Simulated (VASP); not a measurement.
# GaN (Cm) in VASP: a series of runs

GaN is run at these levels: PBE; tasks: single point.

All numbers are computed with VASP 6.6.1; they aren't measurements. Logs are shortened: lines on timing, memory, paths and dates and some standing lists are left out, and cuts for length are marked.

## (1) The cell of the first run

The structure is monoclinic, space group Cm (No. 8). Conventional cell: a = 5.574 Å, b = 3.218 Å, c = 5.243 Å, α = 90.00°, β = 90.00°, γ = 90.00°. Ga (site symmetry m) has 4 N at 1.97 to 2.09 Å within 2.6 Å. Within 2.2 Å of Ga (site symmetry m) lie 4 N at 1.67 to 2.09 Å. N (site symmetry m) has 4 Ga at 1.67 to 2.09 Å within 2.2 Å. N (site symmetry m) has 4 Ga at 1.97 to 1.98 Å within 2.6 Å.

## (2) Single point, PBE (atom 3 (N) moved +0.300 Å towards its neighbour atom 2 (Ga) at 1.967 Å)

The input, INCAR:

```
PREC = Accurate
ENCUT = 520
EDIFF = 1E-6
ISMEAR = 0
SIGMA = 0.05
LREAL = F
LASPH = T
NELM = 100
ALGO = Normal
ISIF = 2
LWAVE = F
LCHARG = F
GGA = PE
NBANDS = 26
```

The input, KPOINTS:

```
regular mesh
0
Gamma
  12 12 6
```

The input, POSCAR:

```
GaN
1.0
    3.2184289164      0.0000000000      0.0000000000
   -1.6092144582      2.7872412019      0.0000000000
    0.0000000000      0.0000000000      5.2430304702
Ga N
2 2
Direct
    0.3333333333      0.6666666667      0.9991316875
    0.6666666667      0.3333333333      0.4991316875
    0.2316732828      0.6158366414      0.3946647539
    0.6666666667      0.3333333333      0.8758683125
```

Potentials or basis: VASP PAW PBE potentials, release 64 (Ga_d, N).

The run is started by

```sh
$ cat potpaw_PBE.64/Ga_d/POTCAR potpaw_PBE.64/N/POTCAR > POTCAR
$ mpirun -np 1 vasp_std > vasp.out
```

OUTCAR:

```text
PREC = Accurate
   ENCUT = 520
   EDIFF = 1E-6
   ISMEAR = 0
   LREAL = F
   LASPH = T
   NELM = 100
   ISIF = 2
   GGA = PE

 ion  position               nearest neighbor table
   1  0.333  0.667  0.999-   4 1.97   4 1.97   4 1.97   3 2.09
   2  0.667  0.333  0.499-   3 1.67   4 1.98   3 2.09   3 2.09
   3  0.232  0.616  0.395-   2 1.67   2 2.09   2 2.09   1 2.09
   4  0.667  0.333  0.876-   1 1.97   1 1.97   1 1.97   2 1.98

  LATTYP: Found a hexagonal cell.
 ALAT       =     3.2184289164
 C/A-ratio  =     1.6290651763

  Lattice vectors:

 A1 = (   3.2184289164,   0.0000000000,   0.0000000000)
 A2 = (  -1.6092144582,   2.7872412019,   0.0000000000)
 A3 = (   0.0000000000,   0.0000000000,   5.2430304702)

Analysis of symmetry for initial positions (statically):
=====================================================================
 Subroutine PRICEL returns:
 Original cell was already a primitive cell.

 Routine SETGRP: Setting up the symmetry group for a
 hexagonal supercell.

 Subroutine GETGRP returns: Found  2 space group operations
 (whereof  2 operations were pure point group operations)
 out of a pool of 24 trial point group operations.

The static configuration has the point symmetry C_1h.

Analysis of symmetry for dynamics (positions and initial velocities):
=====================================================================
 Subroutine PRICEL returns:
 Original cell was already a primitive cell.

 Routine SETGRP: Setting up the symmetry group for a
 hexagonal supercell.

 Subroutine GETGRP returns: Found  2 space group operations
 (whereof  2 operations were pure point group operations)
 out of a pool of 24 trial point group operations.

The dynamic configuration has the point symmetry C_1h.

 Subroutine INISYM returns: Found  2 space group operations
 (whereof  2 operations are pure point group operations),
 and found     1 'primitive' translations

----------------------------------------------------------------------------------------

                                     Primitive cell

  volume of cell :      47.0328

  direct lattice vectors                    reciprocal lattice vectors
     3.218428916  0.000000000  0.000000000     0.310710606  0.179388852  0.000000000
    -1.609214458  2.787241202  0.000000000     0.000000000  0.358777704  0.000000000
     0.000000000  0.000000000  5.243030470     0.000000000  0.000000000  0.190729389

  length of vectors
     3.218428916  3.218428916  5.243030470     0.358777704  0.358777704  0.190729389

  position of ions in fractional coordinates (direct lattice)
     0.333333333  0.666666667  0.999131687
     0.666666667  0.333333333  0.499131687
     0.231673283  0.615836641  0.394664754
     0.666666667  0.333333333  0.875868313

  ion indices of the primitive-cell ions
   primitive index   ion index
                 1           1
                 2           2
                 3           3
                 4           4

----------------------------------------------------------------------------------------

 KPOINTS: regular mesh

Automatic generation of k-mesh.
 Grid dimensions read from file:
 generate k-points for:   12   12    6

 Generating k-lattice:

  Cartesian coordinates                     Fractional coordinates (reciprocal lattice)
     0.025892551  0.014949071  0.000000000     0.083333333 -0.000000000  0.000000000
     0.000000000  0.029898142  0.000000000     0.000000000  0.083333333  0.000000000
     0.000000000  0.000000000  0.031788232     0.000000000  0.000000000  0.166666667

  Length of vectors
     0.029898142  0.029898142  0.031788232

  Shift w.r.t. Gamma in fractional coordinates (k-lattice)
     0.000000000  0.000000000  0.000000000

 Subroutine IBZKPT returns following result:
 ===========================================

 Found    242 irreducible k-points:

 Following reciprocal coordinates:
            Coordinates               Weight
  0.000000  0.000000  0.000000      1.000000
  0.083333  0.000000  0.000000      2.000000
  0.000000  0.083333  0.000000      4.000000
  0.166667  0.000000  0.000000      2.000000
  0.000000  0.166667  0.000000      4.000000
  0.250000  0.000000  0.000000      2.000000
[... 16 lines left out ...]
 -0.083333  0.416667  0.000000      4.000000
 -0.416667  0.333333  0.000000      4.000000
 [... further k-points ...]
   k-points           NKPTS =    242   k-points in BZ     NKDIM =    242   number of bands    NBANDS=     26
   number of dos      NEDOS =    301   number of ions     NIONS =      4
   total plane-waves  NPLWV =  23040
   dimension x,y,z NGX =    24 NGY =   24 NGZ =   40
   dimension x,y,z NGXF=    48 NGYF=   48 NGZF=   80
   ions per type =               2   2
   NGX,Y,Z   is equivalent  to a cutoff of  12.40, 12.40, 12.68 a.u.
   NGXF,Y,Z  is equivalent  to a cutoff of  24.79, 24.79, 25.37 a.u.
 SYSTEM =  unknown system
   PREC   = accura    normal or accurate (medium, high low for compatibility)
   ISTART =      0    job   : 0-new  1-cont  2-samecut
   ICHARG =      2    charge: 1-file 2-atom 10-const
   ISPIN  =      1    spin polarized calculation?
   LNONCOLLINEAR =      F non collinear calculations
   LSORBIT =      F    spin-orbit coupling
   LASPH  =      T    aspherical Exc in radial PAW
   ENCUT  =  520.0 eV  38.22 Ry    6.18 a.u.   5.98  5.98  9.75*2*pi/ulx,y,z
   NELM   =    100;   NELMIN=  2; NELMDL= -5     # of ELM steps
   EDIFF  = 0.1E-05   stopping-criterion for ELM
   LREAL  =      F    real-space projection
   EDIFFG = 0.1E-04   stopping-criterion for IOM
   NSW    =      0    number of steps for IOM
   IBRION =     -1    ionic relax: 0-MD 1-quasi-New 2-CG
   NFREE  =      0    steps in history (QN), initial steepest desc. (CG)
   ISIF   =      2    stress and relaxation
   ISYM   =      2    0-nonsym 1-usesym 2-fastsym
   POTIM  = 0.5000    time-step for ionic-motion
   TEBEG  =    0.0;   TEEND  =   0.0 temperature during run
   PSTRESS=    0.0 pullay stress
   NELECT =      36.0000    total number of electrons
   NUPDOWN=      -1.0000    fix difference up-down
   EMIN   =  10.00;   EMAX   =-10.00  energy-range for DOS
   EFERMI =   0.00;   METHOD = LEGACY
   ISMEAR =     0;   SIGMA  =   0.05  broadening in eV -4-tet -1-fermi 0-gaus
   EFERMI_NEDOS =   21; number of points for ismear=-14 and -15
   IALGO  =     38    algorithm
   IMIX   =      4    mixing-type and parameters
     AMIX     =   0.40;   BMIX     =  1.00
     AMIX_MAG =   1.60;   BMIX_MAG =  1.00
  volume/ion in A,a.u.               =      11.76        79.35
  Fermi-wavevector in a.u.,A,eV,Ry     =   1.497529  2.829920 30.512351  2.242595
  Thomas-Fermi vector in A             =   2.609406
   LORBIT       =      0    0 simple, 1 ext, 2 COOP (PROOUT), +10 PAW based schemes
   GGA     = PE    functional components
   LHFCALC =     F    Hartree Fock is set to
   AEXX    =    0.0000 exact exchange contribution
   IVDW    =     0    specifies the selected vdW correction
   LEPSILON=     F    determine dielectric tensor
   LRPA    =     F    only Hartree local field effects (RPA)
 non-spin polarized calculation
 Gauss-broadening in eV      SIGMA  =   0.05
  energy-cutoff  :      520.00
  volume of cell :       47.03
 maximum number of plane-waves:      1290
   NGX = 11   NGY = 11   NGZ = 19

 number of electron      35.9999956 magnetization

 Free energy of the ion-electron system (eV)
  ---------------------------------------------------
  ext. energy  EPLUGINS =         0.00000000
  ---------------------------------------------------
  free energy    TOTEN  =       -23.41116603 eV

  energy without entropy =      -23.41116603  energy(sigma->0) =      -23.41116603

 E-fermi :   5.4289     XC(G=0): -11.5110

 val. band max:        5.1398420364   @ k =   0.0000   0.0000   0.0000
 cond. band min:       6.6934420596   @ k =   0.0000   0.0000   0.0000
 fundamental gap:      1.5536000232
 Fermi energy:         5.4288837853

 k-point     1 :       0.0000    0.0000    0.0000
  band No.  band energies     occupation
      1     -11.0132      2.00000
      2     -10.1256      2.00000
      3      -8.4870      2.00000
      4      -8.4805      2.00000
      5      -8.4675      2.00000
      6      -8.4252      2.00000
[... 18 lines left out ...]
     25      15.6942      0.00000
     26      18.0076      0.00000

 k-point     2 :       0.0833    0.0000    0.0000
  band No.  band energies     occupation
      1     -10.9493      2.00000
      2     -10.1043      2.00000
      3      -8.4967      2.00000
      4      -8.4565      2.00000
      5      -8.4479      2.00000
      6      -8.4110      2.00000
[... 18 lines left out ...]
     25      15.7851      0.00000
     26      17.4719      0.00000

 k-point     3 :       0.0000    0.0833    0.0000
  band No.  band energies     occupation
      1     -10.9569      2.00000
      2     -10.1036      2.00000
      3      -8.5047      2.00000
      4      -8.4714      2.00000
      5      -8.4402      2.00000
      6      -8.4182      2.00000
[... 18 lines left out ...]
     25      15.8710      0.00000
     26      17.9636      0.00000

 k-point     4 :       0.1667    0.0000    0.0000
  band No.  band energies     occupation
      1     -10.7765      2.00000
      2     -10.0500      2.00000
      3      -8.4765      2.00000
      4      -8.4294      2.00000
      5      -8.4212      2.00000
      6      -8.3542      2.00000
[... 18 lines left out ...]
     25      16.2583      0.00000
     26      17.0187      0.00000
[... 496 lines left out ...]
      1     -10.2778      2.00000
      2      -9.9029      2.00000
      3      -8.4108      2.00000
      4      -8.3861      2.00000
      5      -8.3421      2.00000
      6      -8.3051      2.00000
[... 18 lines left out ...]
     25      16.5057      0.00000
     26      18.0577      0.00000

 k-point    23 :      -0.0833    0.4167    0.0000
  band No.  band energies     occupation
      1     -10.3704      2.00000
      2      -9.8896      2.00000
      3      -8.4813      2.00000
      4      -8.4339      2.00000
      5      -8.3523      2.00000
      6      -8.3173      2.00000
[... 18 lines left out ...]
     25      16.8428      0.00000
     26      17.8533      0.00000

 k-point    24 :      -0.4167    0.3333    0.0000
  band No.  band energies     occupation
      1     -10.3550      2.00000
      2      -9.8931      2.00000
      3      -8.4617      2.00000
      4      -8.4253      2.00000
      5      -8.3437      2.00000
      6      -8.3163      2.00000
[... 18 lines left out ...]
     25      16.5180      0.00000
     26      17.7676      0.00000

 [... further k-points ...]
[... 5 lines left out ...]
  --------------------------------------------------------------------------------------
  -------------------------------------------------------------------------------------
  Total        5.2167790      0.7866347      0.2344956      3.8366175     -1.4355796     -2.4865011
  in kB      177.7101219     26.7967928      7.9881186    130.6947768    -48.9031701    -84.7029190
  external PRESSURE =      70.8316778 kB  Pullay stress =       0.0000000 kB

 VOLUME and BASIS-vectors are now :
 -----------------------------------------------------------------------------
  energy-cutoff  :      520.00
  volume of cell :       47.03
      direct lattice vectors                 reciprocal lattice vectors
     3.218428916  0.000000000  0.000000000     0.310710606  0.179388852  0.000000000
    -1.609214458  2.787241202  0.000000000     0.000000000  0.358777704  0.000000000
     0.000000000  0.000000000  5.243030470     0.000000000  0.000000000  0.190729389

 POSITION                                       TOTAL-FORCE (eV/Angst)
 -----------------------------------------------------------------------------------
     -0.00000      1.85816      5.23848        -0.321227     -0.185461      0.459896
      1.60921      0.92908      2.61696        -5.613476     -3.240942      1.838029
     -0.24539      1.71649      2.06924         6.144497      3.547527     -2.876498
      1.60921      0.92908      4.59220        -0.209794     -0.121125      0.578574
 -----------------------------------------------------------------------------------
    total drift:                               -0.000069     -0.000043     -0.001234

  FREE ENERGIE OF THE ION-ELECTRON SYSTEM (eV)
  ---------------------------------------------------
  free  energy   TOTEN  =       -23.4111660290 eV

  energy  without entropy=      -23.4111660290  energy(sigma->0) =      -23.41116603
```

Wall time 3.1 min (1 thread of Intel Xeon 6975P-C, shared host); peak memory 0.35 GiB.

What came out:

```
Free energy            : -23.4112 eV
Pressure               : 7.1 GPa
Largest force          : 7.656 eV/Å
Band gap on the k mesh : 1.55 eV, direct
```

Forces on the atoms (eV/Å):
```
Ga  -0.321 -0.185  0.460
Ga  -5.613 -3.241  1.838
N    6.144  3.548 -2.876
N   -0.210 -0.121  0.579
```

Levels at points of the mesh, in eV from the valence-band top:
```
           k point  band 15  band 16  band 17  band 18  band 19  band 20  band 21  band 22
(0.00, 0.00, 0.00)    -0.82    -0.34     0.00     0.00     1.55     3.88     8.35     9.49
(0.50, 0.00, 0.00)    -3.62    -2.71    -2.69    -1.13     4.71     5.59     6.92     7.80
(0.00, 0.50, 0.00)    -4.27    -2.74    -1.80    -1.15     4.57     4.96     5.24     8.13
(0.00, 0.00, 0.50)    -1.30    -0.69    -0.61    -0.10     3.75     3.90     7.48     8.69
(0.50, 0.00, 0.50)    -2.07    -1.88    -1.86    -1.54     3.63     4.22     7.40     7.80
(0.00, 0.50, 0.50)    -2.46    -2.13    -1.92    -1.53     4.03     4.48     6.32     7.48
```

Caveat: the cell differs from its parent crystal (atom 3 (N) moved +0.300 Å towards its neighbour atom 2 (Ga) at 1.967 Å); forces of over 1 eV/Å act on the atoms, so gaps and moduli don't describe the material at rest.

[end of part 1 of 2]
